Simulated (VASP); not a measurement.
# SnGe3Te4 (P1) in VASP: single point with PBE

Aim: the single point of SnGe3Te4 with PBE.

Everything below comes from runs of VASP 6.6.1. Logs are shortened: lines on timing, memory, paths and dates and some standing lists are left out, and cuts for length are marked.

## (1) The cell of the first run

The typed cell holds 8 atoms: a = 4.282 Å, b = 7.464 Å, c = 7.769 Å, α = 108.45°, β = 90.04°, γ = 89.98°.

## (2) Single point, PBE

File INCAR:

```
  PREC = Accurate
  ENCUT = 520
  EDIFF = 1E-7
  ISMEAR = 0
  SIGMA = 0.2
  LREAL = False
  LASPH = True
  NELM = 80
  ALGO = Normal
  ISIF = 2
  LWAVE = False
  LCHARG = False
  GGA = PE
  NBANDS = 50
```

File KPOINTS:

```
regular mesh
0
Gamma
  6 4 4
```

File POSCAR:

```
SnGe3Te4
1.0
   -0.0009491402     -0.0017067964      4.2823374415
    4.3207780786     -6.0860359217      0.0010170606
    4.5855160945      6.2709607618     -0.0013250791
Sn Ge Te
1 3 4
Direct
    0.5005852010      0.0055141177      0.0133333339
   -0.0003757092      0.0103388572      0.5259805358
    0.5000986511      0.5069978291      0.5157716366
   -0.0006755780      0.5092410190      0.0328190021
    0.0002756124      0.7356500666      0.7158070263
    0.4997054422      0.7325165803      0.2343427324
    0.4998913405      0.2428268517      0.7212527181
    0.0004950400      0.2569146784      0.2406930147
```

Potentials or basis: VASP PAW PBE potentials, release 64 (Sn_d, Ge_d, Te).

Run with:

```sh
> cat potpaw_PBE.64/Sn_d/POTCAR potpaw_PBE.64/Ge_d/POTCAR potpaw_PBE.64/Te/POTCAR > POTCAR
> mpirun -np 1 vasp_std > vasp.out
```

OUTCAR:

```text
PREC = Accurate
   ENCUT = 520
   EDIFF = 1E-7
   ISMEAR = 0
   LREAL = False
   LASPH = True
   NELM = 80
   ISIF = 2
   GGA = PE

 ion  position               nearest neighbor table
   1  0.501  0.006  0.013-   8 3.02   8 3.02   6 3.05   7 3.29   5 3.32   5 3.32
   2  1.000  0.010  0.526-   7 2.87   7 2.87   5 2.88   8 3.30
   3  0.500  0.507  0.516-   5 2.87   5 2.87   7 2.90   6 3.15   8 3.18   8 3.18
   4  0.999  0.509  0.033-   8 2.84   6 2.86   6 2.86
   5  0.000  0.736  0.716-   3 2.87   3 2.87   2 2.88   1 3.32   1 3.32
   6  0.500  0.733  0.234-   4 2.86   4 2.86   1 3.05   3 3.15
   7  0.500  0.243  0.721-   2 2.87   2 2.87   3 2.90   1 3.29
   8  0.000  0.257  0.241-   4 2.84   1 3.02   1 3.02   3 3.18   3 3.18   2 3.30

  LATTYP: Found a triclinic cell.
 ALAT       =     7.7686490772
 B/A-ratio  =     1.1466876308
 C/A-ratio  =     0.5512332768
 COS(alpha) =     0.0002644436
 COS(beta)  =     0.0006231213
 COS(gamma) =     0.6068888287

  Lattice vectors:

 A1 = (   4.5855160945,   6.2709607618,  -0.0013250791)
 A2 = (   8.9062941731,   0.1849248401,  -0.0003080185)
 A3 = (   0.0009491402,   0.0017067964,  -4.2823374415)

Analysis of symmetry for initial positions (statically):
=====================================================================
 Subroutine PRICEL returns:
 Original cell was already a primitive cell.

 Routine SETGRP: Setting up the symmetry group for a
 triclinic supercell.

 Subroutine GETGRP returns: Found  1 space group operations
 (whereof  1 operations were pure point group operations)
 out of a pool of  2 trial point group operations.

The static configuration has the point symmetry C_1 .

Analysis of symmetry for dynamics (positions and initial velocities):
=====================================================================
 Subroutine PRICEL returns:
 Original cell was already a primitive cell.

 Routine SETGRP: Setting up the symmetry group for a
 triclinic supercell.

 Subroutine GETGRP returns: Found  1 space group operations
 (whereof  1 operations were pure point group operations)
 out of a pool of  2 trial point group operations.

The dynamic configuration has the point symmetry C_1 .

 Subroutine INISYM returns: Found  1 space group operations
 (whereof  1 operations are pure point group operations),
 and found     1 'primitive' translations

----------------------------------------------------------------------------------------

                                     Primitive cell

  volume of cell :     235.5416

  direct lattice vectors                    reciprocal lattice vectors
    -0.000949140 -0.001706796  4.282337442     0.000007160  0.000044107  0.233517348
     4.320778079 -6.086035922  0.001017061     0.114011155 -0.083368405 -0.000007958
     4.585516094  6.270960762 -0.001325079     0.110649073  0.078555262  0.000055834

  length of vectors
     4.282337887  7.463843345  7.768649077     0.233517352  0.141240343  0.135698746

  position of ions in fractional coordinates (direct lattice)
     0.500585201  0.005514118  0.013333334
     0.999624291  0.010338857  0.525980536
     0.500098651  0.506997829  0.515771637
     0.999324422  0.509241019  0.032819002
     0.000275612  0.735650067  0.715807026
     0.499705442  0.732516580  0.234342732
     0.499891340  0.242826852  0.721252718
     0.000495040  0.256914678  0.240693015

  ion indices of the primitive-cell ions
   primitive index   ion index
                 1           1
                 2           2
                 3           3
                 4           4
                 5           5
                 6           6
                 7           7
                 8           8

----------------------------------------------------------------------------------------

 KPOINTS: regular mesh

Automatic generation of k-mesh.
 Grid dimensions read from file:
 generate k-points for:    6    4    4

 Generating k-lattice:

  Cartesian coordinates                     Fractional coordinates (reciprocal lattice)
     0.000001193  0.000007351  0.038919558     0.166666667 -0.000000000  0.000000000
     0.028502789 -0.020842101 -0.000001990    -0.000000000  0.250000000  0.000000000
     0.027662268  0.019638816  0.000013958     0.000000000  0.000000000  0.250000000

  Length of vectors
     0.038919559  0.035310086  0.033924687

  Shift w.r.t. Gamma in fractional coordinates (k-lattice)
     0.000000000  0.000000000  0.000000000

 Subroutine IBZKPT returns following result:
 ===========================================

 Found     52 irreducible k-points:

 Following reciprocal coordinates:
            Coordinates               Weight
  0.000000  0.000000  0.000000      1.000000
  0.166667  0.000000  0.000000      2.000000
  0.333333  0.000000 -0.000000      2.000000
  0.500000  0.000000  0.000000      1.000000
 -0.000000  0.250000 -0.000000      2.000000
  0.166667  0.250000 -0.000000      2.000000
[... 16 lines left out ...]
  0.333333  0.250000  0.250000      2.000000
  0.500000  0.250000  0.250000      2.000000
 [... further k-points ...]
   k-points           NKPTS =     52   k-points in BZ     NKDIM =     52   number of bands    NBANDS=     50
   number of dos      NEDOS =    301   number of ions     NIONS =      8
   total plane-waves  NPLWV = 107520
   dimension x,y,z NGX =    32 NGY =   56 NGZ =   60
   dimension x,y,z NGXF=    64 NGYF=  112 NGZF=  120
   ions per type =               1   3   4
   NGX,Y,Z   is equivalent  to a cutoff of  12.42, 12.47, 12.84 a.u.
   NGXF,Y,Z  is equivalent  to a cutoff of  24.85, 24.95, 25.68 a.u.
 SYSTEM =  unknown system
   PREC   = accura    normal or accurate (medium, high low for compatibility)
   ISTART =      0    job   : 0-new  1-cont  2-samecut
   ICHARG =      2    charge: 1-file 2-atom 10-const
   ISPIN  =      1    spin polarized calculation?
   LNONCOLLINEAR =      F non collinear calculations
   LSORBIT =      F    spin-orbit coupling
   LASPH  =      T    aspherical Exc in radial PAW
   ENCUT  =  520.0 eV  38.22 Ry    6.18 a.u.   7.96 13.88 14.44*2*pi/ulx,y,z
   NELM   =     80;   NELMIN=  2; NELMDL= -5     # of ELM steps
   EDIFF  = 0.1E-06   stopping-criterion for ELM
   LREAL  =      F    real-space projection
   EDIFFG = 0.1E-05   stopping-criterion for IOM
   NSW    =      0    number of steps for IOM
   IBRION =     -1    ionic relax: 0-MD 1-quasi-New 2-CG
   NFREE  =      0    steps in history (QN), initial steepest desc. (CG)
   ISIF   =      2    stress and relaxation
   ISYM   =      2    0-nonsym 1-usesym 2-fastsym
   POTIM  = 0.5000    time-step for ionic-motion
   TEBEG  =    0.0;   TEEND  =   0.0 temperature during run
   PSTRESS=    0.0 pullay stress
   NELECT =      80.0000    total number of electrons
   NUPDOWN=      -1.0000    fix difference up-down
   EMIN   =  10.00;   EMAX   =-10.00  energy-range for DOS
   EFERMI =   0.00;   METHOD = LEGACY
   ISMEAR =     0;   SIGMA  =   0.20  broadening in eV -4-tet -1-fermi 0-gaus
   EFERMI_NEDOS =   21; number of points for ismear=-14 and -15
   IALGO  =     38    algorithm
   IMIX   =      4    mixing-type and parameters
     AMIX     =   0.40;   BMIX     =  1.00
     AMIX_MAG =   1.60;   BMIX_MAG =  1.00
  volume/ion in A,a.u.               =      29.44       198.69
  Fermi-wavevector in a.u.,A,eV,Ry     =   1.142218  2.158479 17.751001  1.304662
  Thomas-Fermi vector in A             =   2.278916
   LORBIT       =      0    0 simple, 1 ext, 2 COOP (PROOUT), +10 PAW based schemes
   GGA     = PE    functional components
   LHFCALC =     F    Hartree Fock is set to
   AEXX    =    0.0000 exact exchange contribution
   IVDW    =     0    specifies the selected vdW correction
   LEPSILON=     F    determine dielectric tensor
   LRPA    =     F    only Hartree local field effects (RPA)
 non-spin polarized calculation
 Gauss-broadening in eV      SIGMA  =   0.20
  energy-cutoff  :      520.00
  volume of cell :      235.54
 maximum number of plane-waves:      6372
   NGX = 15   NGY = 27   NGZ = 29

 number of electron      79.9999969 magnetization

 Free energy of the ion-electron system (eV)
  ---------------------------------------------------
  ext. energy  EPLUGINS =         0.00000000
  ---------------------------------------------------
  free energy    TOTEN  =       -31.02865230 eV

  energy without entropy =      -31.02672035  energy(sigma->0) =      -31.02768633

 E-fermi :   5.8987     XC(G=0):  -9.4734

 val. band max:        5.6708240984   @ k =   0.5000   0.5000   0.5000
 cond. band min:       6.0501093017   @ k =   0.5000   0.5000   0.5000
 fundamental gap:      0.3792852033
 Fermi energy:         5.8986762997

 k-point     1 :       0.0000    0.0000    0.0000
  band No.  band energies     occupation
      1     -19.1555      2.00000
      2     -19.1522      2.00000
      3     -19.1493      2.00000
      4     -19.1472      2.00000
      5     -19.1449      2.00000
      6     -19.1448      2.00000
[... 42 lines left out ...]
     49       8.9666      0.00000
     50       8.9681      0.00000

 k-point     2 :       0.1667    0.0000    0.0000
  band No.  band energies     occupation
      1     -19.1550      2.00000
      2     -19.1525      2.00000
      3     -19.1489      2.00000
      4     -19.1475      2.00000
      5     -19.1450      2.00000
      6     -19.1448      2.00000
[... 42 lines left out ...]
     49       8.9318      0.00000
     50       8.9452      0.00000

 k-point     3 :       0.3333    0.0000   -0.0000
  band No.  band energies     occupation
      1     -19.1542      2.00000
      2     -19.1532      2.00000
      3     -19.1486      2.00000
      4     -19.1477      2.00000
      5     -19.1454      2.00000
      6     -19.1446      2.00000
[... 1102 lines left out ...]
     49       9.9069      0.00000
     50      10.1805      0.00000

 k-point    24 :       0.5000    0.2500    0.2500
  band No.  band energies     occupation
      1     -19.1538      2.00000
      2     -19.1537      2.00000
      3     -19.1489      2.00000
      4     -19.1473      2.00000
      5     -19.1457      2.00000
      6     -19.1445      2.00000
[... 42 lines left out ...]
     49       9.3327      0.00000
     50       9.4633      0.00000

 [... further k-points ...]

------------------------ aborting loop because EDIFF is reached ----------------------------------------

  FORCE on cell =-STRESS in cart. coord.  units (eV):
  Direction    XX          YY          ZZ          XY          YZ          ZX
  --------------------------------------------------------------------------------------
  -------------------------------------------------------------------------------------
  Total        0.1366102      0.1663363      0.3318965     -0.0158705      0.0082260      0.0110176
  in kB        0.9292359      1.1314364      2.2575929     -0.1079525      0.0559539      0.0749431
  external PRESSURE =       1.4394217 kB  Pullay stress =       0.0000000 kB

 VOLUME and BASIS-vectors are now :
 -----------------------------------------------------------------------------
  energy-cutoff  :      520.00
  volume of cell :      235.54
      direct lattice vectors                 reciprocal lattice vectors
    -0.000949140 -0.001706796  4.282337442     0.000007160  0.000044107  0.233517348
     4.320778079 -6.086035922  0.001017061     0.114011155 -0.083368405 -0.000007958
     4.585516094  6.270960762 -0.001325079     0.110649073  0.078555262  0.000055834

 POSITION                                       TOTAL-FORCE (eV/Angst)
 -----------------------------------------------------------------------------------
      0.08449      0.04920      2.14366        -0.026612     -0.021568     -0.004030
      2.45562      3.23377      4.28004         0.002373      0.000616     -0.000082
      4.55523      0.14792      2.14142        -0.005215      0.006595      0.000879
      2.34986     -2.89516      4.27992        -0.006194     -0.007857      0.001821
      6.46093      0.01160      0.00098         0.010766      0.000965     -0.000023
      4.23915     -2.98942      2.14034         0.013879      0.003068      0.001296
      4.35604      3.04424      2.13999         0.002196      0.002880      0.001157
      2.21377     -0.05422      0.00206         0.008808      0.015301     -0.001018
 -----------------------------------------------------------------------------------
    total drift:                               -0.000638     -0.000575     -0.000878

  FREE ENERGIE OF THE ION-ELECTRON SYSTEM (eV)
  ---------------------------------------------------
  free  energy   TOTEN  =       -31.0286523049 eV

  energy  without entropy=      -31.0267203494  energy(sigma->0) =      -31.02768633
```

Run time: 16 min. Hardware: 1 thread of AMD EPYC (Zen 3), shared host; peak memory 0.65 GiB.

Results:

| Property | Result |
| --- | --- |
| Free energy | -31.0287 eV |
| Pressure | 0.1 GPa |
| Largest force | 0.034 eV/Å |
| Band gap on the k mesh | 0.38 eV |

Forces in eV/Å, atoms in the order of the input:
```
Sn  -0.027 -0.022 -0.004
Ge   0.002  0.001  0.000
Ge  -0.005  0.007  0.001
Ge  -0.006 -0.008  0.002
Te   0.011  0.001  0.000
Te   0.014  0.003  0.001
Te   0.002  0.003  0.001
Te   0.009  0.015 -0.001
```

Stress tensor (GPa, compression positive):
```
 0.09 -0.01  0.01
-0.01  0.11  0.01
 0.01  0.01  0.23
```

Caveat: spin-orbit coupling is left out, which moves the levels of the heavy elements. A k mesh can miss the band edges.
